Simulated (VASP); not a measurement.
# Gd3ScC2 (P6/mmm) in VASP: single point with PBE

Aim: the single point of Gd3ScC2 with PBE.

Everything below comes from runs of VASP 6.6.1. Logs are shortened: lines on timing, memory, paths and dates and some standing lists are left out, and cuts for length are marked.

## (1) The cell of the first run

It takes space group P6/mmm (No. 191, hexagonal). The conventional cell has a = 6.256 Å, b = 6.256 Å, c = 3.628 Å, α = 90.00°, β = 90.00°, γ = 120.00°. Gd (site symmetry mmm) has 4 C at 2.56 Å and 4 Gd at 3.13 Å within 3.4 Å. Within 4.7 Å of Sc (site symmetry 6/mmm) lie 6 C at 3.61 Å and 12 Gd at 3.62 Å and 2 Sc at 3.63 Å. C (site symmetry -6m2) has 6 Gd at 2.56 Å within 3.4 Å.

The cell was built from a structure type or drawn by symmetry, and may not be a known phase.

## (2) Single point, PBE, collinear spin, ferromagnetic start

Input file INCAR:

```
SYSTEM = Gd3ScC2
PREC     = Accurate       ! precision mode
ENCUT    = 520            ! plane-wave cutoff, eV
EDIFF    = 1E-6           ! SCF threshold, eV
ISMEAR   = 0              ! smearing method
SIGMA    = 0.1            ! smearing width, eV
LREAL    = .False.        ! projectors in reciprocal space
LASPH    = .True.         ! aspherical terms in the spheres
NELM     = 150            ! most SCF steps
ALGO     = Normal         ! electronic algorithm
ISIF     = 2              ! what is computed and relaxed
LWAVE    = .False.        ! write WAVECAR
LCHARG   = .False.        ! write CHGCAR
ISPIN    = 2              ! spin polarisation
MAGMOM   = 7 7 7 0 0 0    ! initial moments
LORBIT   = 11             ! projections on sites
LMAXMIX  = 6              ! l up to which the mixer works
GGA      = PE             ! functional
NBANDS   = 50             ! bands
```

Input file KPOINTS:

```
Automatic mesh
0
Gamma
  3 3 6
  0 0 0
```

Input file POSCAR:

```
Gd3ScC2
1.0
    6.2562776300      0.0000000000      0.0000000000
   -3.1281388100      5.4180953600      0.0000000000
    0.0000000000      0.0000000000      3.6283210500
Gd Sc C
3 1 2
Direct
    0.0000000000      0.5000000000      0.0000000000
    0.5000000000      0.5000000000      0.0000000000
    0.5000000000      0.0000000000      0.0000000000
    0.0000000000      0.0000000000      0.5000000000
    0.6666666700      0.3333333300      0.5000000000
    0.3333333300      0.6666666700      0.5000000000
```

Potentials or basis: VASP PAW PBE potentials, release 64 (Gd, Sc_sv, C).

On the command line:

```bash
$ cat potpaw_PBE.64/Gd/POTCAR potpaw_PBE.64/Sc_sv/POTCAR potpaw_PBE.64/C/POTCAR > POTCAR
$ mpirun -np 1 vasp_std > vasp.out
```

OUTCAR:

```text
SYSTEM = Gd3ScC2
   PREC = Accurate
   ENCUT = 520
   EDIFF = 1E-6
   ISMEAR = 0
   LREAL = .False.
   LASPH = .True.
   NELM = 150
   ISIF = 2
   ISPIN = 2
   LORBIT = 11
   GGA = PE

 ion  position               nearest neighbor table
   1  0.000  0.500  0.000-   5 2.56   6 2.56   5 2.56   6 2.56   2 3.13   2 3.13   3 3.13   3 3.13

   2  0.500  0.500  0.000-   5 2.56   6 2.56   5 2.56   6 2.56   3 3.13   3 3.13   1 3.13   1 3.13

   3  0.500  0.000  0.000-   5 2.56   6 2.56   5 2.56   6 2.56   2 3.13   2 3.13   1 3.13   1 3.13

   4  0.000  0.000  0.500-
   5  0.667  0.333  0.500-   3 2.56   3 2.56   1 2.56   1 2.56   2 2.56   2 2.56
   6  0.333  0.667  0.500-   3 2.56   3 2.56   1 2.56   1 2.56   2 2.56   2 2.56

  LATTYP: Found a hexagonal cell.
 ALAT       =     6.2562776300
 C/A-ratio  =     0.5799488553

  Lattice vectors:

 A1 = (   6.2562776300,   0.0000000000,   0.0000000000)
 A2 = (  -3.1281388100,   5.4180953600,   0.0000000000)
 A3 = (   0.0000000000,   0.0000000000,   3.6283210500)

Analysis of symmetry for initial positions (statically):
=====================================================================
 Subroutine PRICEL returns:
 Original cell was already a primitive cell.

 Routine SETGRP: Setting up the symmetry group for a
 hexagonal supercell.

 Subroutine GETGRP returns: Found 24 space group operations
 (whereof 24 operations were pure point group operations)
 out of a pool of 24 trial point group operations.

The static configuration has the point symmetry D_6h.

Analysis of symmetry for dynamics (positions and initial velocities):
=====================================================================
 Subroutine PRICEL returns:
 Original cell was already a primitive cell.

 Routine SETGRP: Setting up the symmetry group for a
 hexagonal supercell.

 Subroutine GETGRP returns: Found 24 space group operations
 (whereof 24 operations were pure point group operations)
 out of a pool of 24 trial point group operations.

The dynamic configuration has the point symmetry D_6h.

Analysis of structural, dynamic, and magnetic symmetry:
=====================================================================
 Subroutine PRICEL returns:
 Original cell was already a primitive cell.

 Routine SETGRP: Setting up the symmetry group for a
 hexagonal supercell.

 Subroutine GETGRP returns: Found 24 space group operations
 (whereof 24 operations were pure point group operations)
 out of a pool of 24 trial point group operations.

The overall configuration has the point symmetry D_6h.

 Subroutine INISYM returns: Found 24 space group operations
 (whereof 24 operations are pure point group operations),
 and found     1 'primitive' translations

----------------------------------------------------------------------------------------

                                     Primitive cell

  volume of cell :     122.9896

  direct lattice vectors                    reciprocal lattice vectors
     6.256277630  0.000000000  0.000000000     0.159839454  0.092283352  0.000000000
    -3.128138810  5.418095360  0.000000000     0.000000000  0.184566704  0.000000000
     0.000000000  0.000000000  3.628321050     0.000000000  0.000000000  0.275609569

  length of vectors
     6.256277630  6.256277627  3.628321050     0.184566703  0.184566704  0.275609569

  position of ions in fractional coordinates (direct lattice)
     0.000000000  0.500000000  0.000000000
     0.500000000  0.500000000  0.000000000
     0.500000000  0.000000000  0.000000000
     0.000000000  0.000000000  0.500000000
     0.666666670  0.333333330  0.500000000
     0.333333330  0.666666670  0.500000000
[... 39 lines left out ...]
  0.333333 -0.000000  0.000000      6.000000
  0.333333  0.333333  0.000000      2.000000
  0.000000  0.000000  0.166667      2.000000
  0.333333 -0.000000  0.166667     12.000000
  0.333333  0.333333  0.166667      4.000000
  0.000000  0.000000  0.333333      2.000000
  0.333333 -0.000000  0.333333     12.000000
  0.333333  0.333333  0.333333      4.000000
  0.000000  0.000000  0.500000      1.000000
  0.333333 -0.000000  0.500000      6.000000
  0.333333  0.333333  0.500000      2.000000
   k-points           NKPTS =     12   k-points in BZ     NKDIM =     12   number of bands    NBANDS=     50
   number of dos      NEDOS =    301   number of ions     NIONS =      6
   total plane-waves  NPLWV =  64512
   dimension x,y,z NGX =    48 NGY =   48 NGZ =   28
   dimension x,y,z NGXF=    96 NGYF=   96 NGZF=   56
   ions per type =               3   1   2
   NGX,Y,Z   is equivalent  to a cutoff of  12.75, 12.75, 12.83 a.u.
   NGXF,Y,Z  is equivalent  to a cutoff of  25.51, 25.51, 25.66 a.u.
 SYSTEM =  Gd3ScC2
   PREC   = accura    normal or accurate (medium, high low for compatibility)
   ISTART =      0    job   : 0-new  1-cont  2-samecut
   ICHARG =      2    charge: 1-file 2-atom 10-const
   ISPIN  =      2    spin polarized calculation?
   LNONCOLLINEAR =      F non collinear calculations
   LSORBIT =      F    spin-orbit coupling
   LASPH  =      T    aspherical Exc in radial PAW
   ENCUT  =  520.0 eV  38.22 Ry    6.18 a.u.  11.63 11.63  6.75*2*pi/ulx,y,z
   NELM   =    150;   NELMIN=  2; NELMDL= -5     # of ELM steps
   EDIFF  = 0.1E-05   stopping-criterion for ELM
   LREAL  =      F    real-space projection
   EDIFFG = 0.1E-04   stopping-criterion for IOM
   NSW    =      0    number of steps for IOM
   IBRION =     -1    ionic relax: 0-MD 1-quasi-New 2-CG
   NFREE  =      0    steps in history (QN), initial steepest desc. (CG)
   ISIF   =      2    stress and relaxation
   ISYM   =      2    0-nonsym 1-usesym 2-fastsym
   POTIM  = 0.5000    time-step for ionic-motion
   TEBEG  =    0.0;   TEEND  =   0.0 temperature during run
   PSTRESS=    0.0 pullay stress
   NELECT =      73.0000    total number of electrons
   NUPDOWN=      -1.0000    fix difference up-down
   EMIN   =  10.00;   EMAX   =-10.00  energy-range for DOS
   EFERMI =   0.00;   METHOD = LEGACY
   ISMEAR =     0;   SIGMA  =   0.10  broadening in eV -4-tet -1-fermi 0-gaus
   EFERMI_NEDOS =   21; number of points for ismear=-14 and -15
   IALGO  =     38    algorithm
   IMIX   =      4    mixing-type and parameters
     AMIX     =   0.40;   BMIX     =  1.00
     AMIX_MAG =   1.60;   BMIX_MAG =  1.00
  volume/ion in A,a.u.               =      20.50       138.33
  Fermi-wavevector in a.u.,A,eV,Ry     =   1.375814  2.599911 25.753973  1.892864
  Thomas-Fermi vector in A             =   2.501115
   LORBIT       =     11    0 simple, 1 ext, 2 COOP (PROOUT), +10 PAW based schemes
   GGA     = PE    functional components
   LHFCALC =     F    Hartree Fock is set to
   AEXX    =    0.0000 exact exchange contribution
   IVDW    =     0    specifies the selected vdW correction
   LEPSILON=     F    determine dielectric tensor
   LRPA    =     F    only Hartree local field effects (RPA)
 spin polarized calculation
 Gauss-broadening in eV      SIGMA  =   0.10
  energy-cutoff  :      520.00
  volume of cell :      122.99
 maximum number of plane-waves:      3343
 NGX is ok and might be reduce to    48
   NGX = 23   NGY = 23   NGZ = 13

 number of electron      73.0000025 magnetization      22.2390109

 Free energy of the ion-electron system (eV)
  ---------------------------------------------------
  ext. energy  EPLUGINS =         0.00000000
  ---------------------------------------------------
  free energy    TOTEN  =       -59.08890704 eV

  energy without entropy =      -59.07320778  energy(sigma->0) =      -59.08105741

 E-fermi :   3.8342     XC(G=0): -10.6833

 val. band max:        3.8333807408   @ k =   0.3333   0.3333   0.1667
 cond. band min:       3.8346107634   @ k =   0.3333  -0.0000   0.0000
 fundamental gap:      0.0012300226
 Fermi energy:         3.8342324748

 spin component 1

 k-point     1 :       0.0000    0.0000    0.0000
  band No.  band energies     occupation
      1     -46.6700      1.00000
      2     -40.7361      1.00000
      3     -40.5587      1.00000
      4     -40.5587      1.00000
      5     -25.3286      1.00000
      6     -25.3286      1.00000
[... 601 lines left out ...]
     47       2.6807      1.00000
     48       3.4939      1.00000
 Fermi energy:         3.8342324748

 spin component 2

 k-point     1 :       0.0000    0.0000    0.0000
  band No.  band energies     occupation
      1     -46.4176      1.00000
      2     -37.5953      1.00000
      3     -37.3818      1.00000
      4     -37.3818      1.00000
      5     -25.1051      1.00000
      6     -25.1051      1.00000
[... 601 lines left out ...]
     47       5.3455      0.00000
     48       5.3548      0.00000
 [bands above 48 left out]

------------------------ aborting loop because EDIFF is reached ----------------------------------------

  FORCE on cell =-STRESS in cart. coord.  units (eV):
  Direction    XX          YY          ZZ          XY          YZ          ZX
  --------------------------------------------------------------------------------------
  -------------------------------------------------------------------------------------
  Total        4.9603683      4.9603683     -6.3622050      0.0000000      0.0000000      0.0000000
  in kB       64.6183911     64.6183911    -82.8800256      0.0000001      0.0000000      0.0000000
  external PRESSURE =      15.4522522 kB  Pullay stress =       0.0000000 kB

 VOLUME and BASIS-vectors are now :
 -----------------------------------------------------------------------------
  energy-cutoff  :      520.00
  volume of cell :      122.99
      direct lattice vectors                 reciprocal lattice vectors
     6.256277630  0.000000000  0.000000000     0.159839454  0.092283352  0.000000000
    -3.128138810  5.418095360  0.000000000     0.000000000  0.184566704  0.000000000
     0.000000000  0.000000000  3.628321050     0.000000000  0.000000000  0.275609569

 POSITION                                       TOTAL-FORCE (eV/Angst)
 -----------------------------------------------------------------------------------
     -1.56407      2.70905      0.00000        -0.000000      0.000000      0.000000
      1.56407      2.70905      0.00000        -0.000000      0.000000      0.000000
      3.12814      0.00000      0.00000        -0.000000      0.000000      0.000000
      0.00000      0.00000      1.81416        -0.000000      0.000000      0.000000
      3.12814      1.80603      1.81416        -0.000000      0.000000      0.000000
     -0.00000      3.61206      1.81416         0.000000     -0.000000      0.000000
 -----------------------------------------------------------------------------------
    total drift:                               -0.000000      0.000000      0.000000

  FREE ENERGIE OF THE ION-ELECTRON SYSTEM (eV)
  ---------------------------------------------------
  free  energy   TOTEN  =       -59.0889070415 eV

  energy  without entropy=      -59.0732077833  energy(sigma->0) =      -59.08105741

 total charge

# of ion       s       p       d       f       tot
--------------------------------------------------
    1        2.056   5.620   0.613   7.008  15.296
    2        2.056   5.620   0.613   7.008  15.296
    3        2.056   5.620   0.613   7.008  15.296
    4        2.220   6.070   0.913   0.000   9.204
    5        0.896   1.355   0.000   0.000   2.251
    6        0.896   1.355   0.000   0.000   2.251
--------------------------------------------------
tot         10.179  25.639   2.751  21.023  59.593

 magnetization (x)

# of ion       s       p       d       f       tot
--------------------------------------------------
    1        0.006  -0.063   0.146   6.774   6.863
    2        0.006  -0.063   0.146   6.774   6.863
    3        0.006  -0.063   0.146   6.774   6.863
    4       -0.001   0.032   0.280   0.000   0.311
    5       -0.011  -0.056   0.000   0.000  -0.067
    6       -0.011  -0.056   0.000   0.000  -0.067
--------------------------------------------------
tot         -0.005  -0.270   0.719  20.322  20.767
```

It took 15 min on 1 thread of Intel Xeon 6975P-C (Granite Rapids), shared host; peak memory 0.37 GiB.

Results:

| Quantity | Value |
| --- | --- |
| Free energy | -59.0889 eV |
| Pressure | 1.5 GPa |
| Net moment | 22.24 μB per cell |
| Site moments | Gd +6.86; Sc +0.31; C -0.07 μB |
| Valence electrons inside the program's atomic spheres | Gd 15.30; Sc 9.20; C 2.25 |

Stress tensor (GPa, compression positive):
```
 6.46  0.00  0.00
 0.00  6.46  0.00
 0.00  0.00 -8.29
```

Caveat: the k points lie up to 0.39 Å⁻¹ apart; spin-orbit coupling is left out, which moves the levels of the heavy elements; semilocal functionals describe open f shells poorly, which spoils levels, moments and volumes. The state reached can hang on the start; a lower one may exist.
